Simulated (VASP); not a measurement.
# Cr (Fd-3m) in VASP: single point with LDA

Aim: the single point of Cr with LDA.

All numbers are computed with VASP 6.6.1; they aren't measurements. Logs are shortened: lines on timing, memory, paths and dates and some standing lists are left out, and cuts for length are marked.

**1. The cell of the first run**

Symmetry: Fd-3m, No. 227, cubic system. The conventional cell has a = 4.947 Å, b = 4.947 Å, c = 4.947 Å, α = 90.00°, β = 90.00°, γ = 90.00°. Cr (site symmetry -43m) has 4 Cr at 2.14 Å within 2.8 Å.

**2. Single point, LDA**

INCAR reads:

```
SYSTEM = Cr
  PREC = Accurate
  ENCUT = 520
  EDIFF = 1E-6
  ISMEAR = -1
  SIGMA = 0.13605693000000002
  LREAL = .False.
  LASPH = .True.
  NELM = 100
  ALGO = Normal
  ISIF = 2
  LWAVE = .False.
  LCHARG = .True.
  LELF = .True.
  LVHAR = .True.
  NBANDS = 19
```

KPOINTS reads:

```
regular mesh
0
Gamma
  9 9 9
  0 0 0
```

POSCAR reads:

```
Cr
1.0
    0.0000000000      2.4734796635      2.4734796635
    2.4734796635      0.0000000000      2.4734796635
    2.4734796635      2.4734796635      0.0000000000
Cr
2
Direct
    0.0000000000      0.0000000000      0.0000000000
    0.2500000000      0.2500000000      0.2500000000
```

Potentials or basis: VASP PAW LDA potentials, release 64 (Cr_pv).

Launch:

```
$ cat potpaw_LDA.64/Cr_pv/POTCAR > POTCAR
$ mpirun -np 1 vasp_std > vasp.out
```

OUTCAR:

```text
SYSTEM = Cr
   PREC = Accurate
   ENCUT = 520
   EDIFF = 1E-6
   ISMEAR = -1
   LREAL = .False.
   LASPH = .True.
   NELM = 100
   ISIF = 2

 ion  position               nearest neighbor table
   1  0.000  0.000  0.000-   2 2.14   2 2.14   2 2.14   2 2.14
   2  0.250  0.250  0.250-   1 2.14   1 2.14   1 2.14   1 2.14

  LATTYP: Found a face centered cubic cell.
 ALAT       =     4.9469593270

  Lattice vectors:

 A1 = (   0.0000000000,   2.4734796635,   2.4734796635)
 A2 = (   2.4734796635,   0.0000000000,   2.4734796635)
 A3 = (   2.4734796635,   2.4734796635,   0.0000000000)

Analysis of symmetry for initial positions (statically):
=====================================================================
 Subroutine PRICEL returns:
 Original cell was already a primitive cell.

 Routine SETGRP: Setting up the symmetry group for a
 face centered cubic supercell.

 Subroutine GETGRP returns: Found 48 space group operations
 (whereof 24 operations were pure point group operations)
 out of a pool of 48 trial point group operations.

The static configuration has the point symmetry T_d .
 The point group associated with its full space group is O_h .

Analysis of symmetry for dynamics (positions and initial velocities):
=====================================================================
 Subroutine PRICEL returns:
 Original cell was already a primitive cell.

 Routine SETGRP: Setting up the symmetry group for a
 face centered cubic supercell.

 Subroutine GETGRP returns: Found 48 space group operations
 (whereof 24 operations were pure point group operations)
 out of a pool of 48 trial point group operations.

The dynamic configuration has the point symmetry T_d .
 The point group associated with its full space group is O_h .

 Subroutine INISYM returns: Found 48 space group operations
 (whereof 24 operations are pure point group operations),
 and found     1 'primitive' translations

----------------------------------------------------------------------------------------

                                     Primitive cell

  volume of cell :      30.2660

  direct lattice vectors                    reciprocal lattice vectors
     0.000000000  2.473479664  2.473479664    -0.202144375  0.202144375  0.202144375
     2.473479664  0.000000000  2.473479664     0.202144375 -0.202144375  0.202144375
     2.473479664  2.473479664  0.000000000     0.202144375  0.202144375 -0.202144375

[... 73 lines left out ...]
 SYSTEM =  Cr
   PREC   = accura    normal or accurate (medium, high low for compatibility)
   ISTART =      0    job   : 0-new  1-cont  2-samecut
   ICHARG =      2    charge: 1-file 2-atom 10-const
   ISPIN  =      1    spin polarized calculation?
   LNONCOLLINEAR =      F non collinear calculations
   LSORBIT =      F    spin-orbit coupling
   LASPH  =      T    aspherical Exc in radial PAW
   ENCUT  =  520.0 eV  38.22 Ry    6.18 a.u.   6.50  6.50  6.50*2*pi/ulx,y,z
   NELM   =    100;   NELMIN=  2; NELMDL= -5     # of ELM steps
   EDIFF  = 0.1E-05   stopping-criterion for ELM
   LREAL  =      F    real-space projection
   EDIFFG = 0.1E-04   stopping-criterion for IOM
   NSW    =      0    number of steps for IOM
   IBRION =     -1    ionic relax: 0-MD 1-quasi-New 2-CG
   NFREE  =      0    steps in history (QN), initial steepest desc. (CG)
   ISIF   =      2    stress and relaxation
   ISYM   =      2    0-nonsym 1-usesym 2-fastsym
   POTIM  = 0.5000    time-step for ionic-motion
   TEBEG  =    0.0;   TEEND  =   0.0 temperature during run
   PSTRESS=    0.0 pullay stress
   NELECT =      24.0000    total number of electrons
   NUPDOWN=      -1.0000    fix difference up-down
   EMIN   =  10.00;   EMAX   =-10.00  energy-range for DOS
   EFERMI =   0.00;   METHOD = LEGACY
   ISMEAR =    -1;   SIGMA  =   0.14  broadening in eV -4-tet -1-fermi 0-gaus
   EFERMI_NEDOS =   21; number of points for ismear=-14 and -15
   IALGO  =     38    algorithm
   IMIX   =      4    mixing-type and parameters
     AMIX     =   0.40;   BMIX     =  1.00
     AMIX_MAG =   1.60;   BMIX_MAG =  1.00
  volume/ion in A,a.u.               =      15.13       102.12
  Fermi-wavevector in a.u.,A,eV,Ry     =   1.515282  2.863468 31.240074  2.296081
  Thomas-Fermi vector in A             =   2.624827
   LORBIT       =      0    0 simple, 1 ext, 2 COOP (PROOUT), +10 PAW based schemes
   GGA     = CA    functional components
   LHFCALC =     F    Hartree Fock is set to
   AEXX    =    0.0000 exact exchange contribution
   IVDW    =     0    specifies the selected vdW correction
   LEPSILON=     F    determine dielectric tensor
   LRPA    =     F    only Hartree local field effects (RPA)
 non-spin polarized calculation
  energy-cutoff  :      520.00
  volume of cell :       30.27
 maximum number of plane-waves:       869
 NGX is ok and might be reduce to    28
   NGX = 13   NGY = 13   NGZ = 13

 number of electron      23.9999985 magnetization

 Free energy of the ion-electron system (eV)
  ---------------------------------------------------
  ext. energy  EPLUGINS =         0.00000000
  ---------------------------------------------------
  free energy    TOTEN  =       -16.90098810 eV

  energy without entropy =      -16.68105509  energy(sigma->0) =      -16.79102159

 E-fermi :   7.0224     XC(G=0): -12.0855

 val. band max:        7.0224005278   @ k =  -0.4444   0.3333   0.0000
 cond. band min:       7.0250563147   @ k =   0.4444   0.0000   0.0000
 fundamental gap:      0.0026557868
 Fermi energy:         7.0224432428

 k-point     1 :       0.0000    0.0000    0.0000
  band No.  band energies     occupation
      1     -35.3749      2.00000
      2     -35.3749      2.00000
      3     -35.3749      2.00000
      4     -34.3516      2.00000
      5     -34.3516      2.00000
      6     -34.3516      2.00000
[... 505 lines left out ...]
      6     -34.0924      2.00000
[... 11 lines left out ...]
     18      12.4074      0.00000
     19      13.3417      0.00000

 [... further k-points ...]
[... 5 lines left out ...]
  --------------------------------------------------------------------------------------
  -------------------------------------------------------------------------------------
  Total        0.1486395      0.1486395      0.1486395      0.0000000     -0.0000000      0.0000000
  in kB        7.8684596      7.8684596      7.8684596      0.0000000     -0.0000000      0.0000000
  external PRESSURE =       7.8684596 kB  Pullay stress =       0.0000000 kB

 VOLUME and BASIS-vectors are now :
 -----------------------------------------------------------------------------
  energy-cutoff  :      520.00
  volume of cell :       30.27
      direct lattice vectors                 reciprocal lattice vectors
     0.000000000  2.473479664  2.473479664    -0.202144375  0.202144375  0.202144375
     2.473479664  0.000000000  2.473479664     0.202144375 -0.202144375  0.202144375
     2.473479664  2.473479664  0.000000000     0.202144375  0.202144375 -0.202144375

 POSITION                                       TOTAL-FORCE (eV/Angst)
 -----------------------------------------------------------------------------------
      0.00000      0.00000      0.00000        -0.000000     -0.000000     -0.000000
      1.23674      1.23674      1.23674         0.000000      0.000000      0.000000
 -----------------------------------------------------------------------------------
    total drift:                                0.000000      0.000000      0.000000

  FREE ENERGIE OF THE ION-ELECTRON SYSTEM (eV)
  ---------------------------------------------------
  free  energy   TOTEN  =       -16.9009880987 eV

  energy  without entropy=      -16.6810550856  energy(sigma->0) =      -16.79102159
```

It took 35 s on 1 thread of Intel Xeon 6975P-C, shared host; peak memory 0.15 GiB.

What came out:

```
Free energy            : -16.9010 eV
Pressure               : 0.8 GPa
Band gap on the k mesh : zero (band 12 reaches 7.26 eV, above the bottom of band 13 at 6.75 eV)
```

Caveat: the run has no spin polarisation. Spin polarisation is off, so any magnetic state and its effect on volume and gap are missing.
